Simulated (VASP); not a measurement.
A run of VASP 6.6.1 is set up as follows.

INCAR

```
SYSTEM = Os
PREC = Accurate
ENCUT = 520
EDIFF = 1E-8
ISMEAR = -1
SIGMA = 0.15
LREAL = .False.
LASPH = .True.
NELM = 80
ALGO = Fast
ISIF = 2
LWAVE = .False.
LCHARG = .True.
GGA = PS
NBANDS = 15
IBRION = 8
NSW = 1
```

The input KPOINTS:

```
regular mesh
0
Gamma
  18 18 10
  0 0 0
```

The input POSCAR:

```
Os
1.0
    2.7478971073      0.0000000000      0.0000000000
   -1.3739485536      2.3797487019      0.0000000000
    0.0000000000      0.0000000000      4.3371460578
Os
2
Direct
    0.3333333333      0.6666666667      0.2500000000
    0.6666666667      0.3333333333      0.7500000000
```

Potentials or basis: VASP PAW PBE potentials, release 64 (Os).

The run is started by

```sh
$ cat potpaw_PBE.64/Os/POTCAR > POTCAR
$ mpirun -np 1 vasp_std > vasp.out
```

Task: Estimate the highest phonon frequency at Γ.

Result: 209 cm⁻¹.

Phonon frequencies in cm⁻¹ (negative: imaginary):
```csv
q point,frequencies
"(0.000, 0.000, 0.000)",0 0 0 162 162 209
```

Caveat: the cell stands under pressure or tension, which shifts response properties.

The PBEsol phonon run behind this took 19 min of wall time on one MPI rank of virtual AMD Turin. The host was shared with other jobs.
